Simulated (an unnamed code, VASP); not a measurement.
# YGaS3: VASP beside the unnamed code

```
CELL_PARAMETERS angstrom
4.80352 0.00000 0.00000
0.00000 4.80352 0.00000
0.00000 0.00000 4.80352
ATOMIC_POSITIONS crystal
Y 0.00000 0.00000 0.00000
Ga 0.50000 0.50000 0.50000
S 0.50000 0.50000 0.00000
S 0.50000 0.00000 0.50000
S 0.00000 0.50000 0.50000
```

Alike in both runs: task single point; functional PBE; k mesh 4 × 4 × 4; occupations gaussian, width 0.05 eV; no spin polarisation.

```csv
,VASP,unnamed code
version,VASP 6.6.1,unnamed code
potentials or method,"VASP PAW PBE potentials, release 64 (Y_sv, Ga_d, S)","scalar-relativistic, plane waves, PAW"
plane-wave cutoff (eV),500,420
valence electrons in the cell,42,42
```

|  | VASP | unnamed code | unnamed code less VASP |
| --- | --- | --- | --- |
| gap on the k mesh at the Fermi level (eV) | none | none | - |
| pressure (GPa) | -4.8 | -4.8 | -0.02 |

A gap of «none» marks a metal or a gap that the smearing closes. With one functional, cell and mesh, what is left measures potentials, basis and numerics.

How long it took:

- unnamed code: 4.4 s of wall time on 1 thread (processor not recorded), started by `dft run input.yaml --threads 1 --pin off --max-ram 1228MiB --backend cpu --events-out ev --progress --plain --runs-dir out`.

Each time is that of a single run on a shared host, so it is rough. A time includes anything else that the run computed. The unnamed code was a development build.
